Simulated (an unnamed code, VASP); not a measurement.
## Pt in VASP and in the unnamed code

```
Pt
1.0
     2.64341    0.00000    0.00000
    -1.32171    2.43087    0.00000
     0.00000    0.00000    4.70681
Pt
2
Direct
  0.66667 0.33333 0.75000
  0.33333 0.66667 0.25000
```

Change from the starting cell: strain -0.0300 x Voigt [1, -1, 0, 0, 0, 0], atoms carried along.

Alike in both runs: task single point; functional PBEsol; k mesh 24 × 24 × 14; occupations gaussian, width 0.15 eV; no spin polarisation.

|  | VASP | unnamed code |
| --- | --- | --- |
| version | VASP 6.6.1 | unnamed code |
| potentials or method | VASP PAW PBE potentials, release 64 (Pt) | scalar-relativistic, plane waves, PAW |
| plane-wave cutoff (eV) | 520 | 420 |
| valence electrons in the cell | 20 | 36 |

|  | VASP | unnamed code | unnamed code less VASP |
| --- | --- | --- | --- |
| gap on the k mesh at the Fermi level (eV) | none | none | - |
| pressure (GPa) | 0.9 | 1.3 | +0.41 |
| traceless stress, the component that is largest in VASP (GPa) | 9.64 | 9.64 | +0.006 |
| rms of the force components (eV/Å) | 0.018 | 0.018 | -0.0002 |

VASP's potentials were made for PBE, not for PBEsol. Atom by atom the forces differ by 0.000 eV/Å (rms over components). A gap of «none» marks a metal or a gap that the smearing closes. VASP's potentials hold 20 valence electrons a cell and the unnamed code's 36, so a difference there can come from the potentials and not from the codes.

Spin-orbit coupling is off throughout.

How long it took:

|  | VASP | unnamed code |
| --- | --- | --- |
| wall time | not given | 50 s |
| run on | 1 core | 1 thread |
| processor | AMD EPYC 9R45 (Zen 5) | Arm Neoverse N1 |
| launch command | `mpirun -np 1 vasp_std > vasp.out` | `dft run input.yaml --threads 1 --pin off --max-ram 2560MiB --backend cpu --events-out ev --progress --plain --runs-dir out` |

Each time is that of a single run on a host shared with other jobs, which can slow it. A run may also have computed things that aren't shown. The unnamed code was a development build. These times show the scale of the cost.
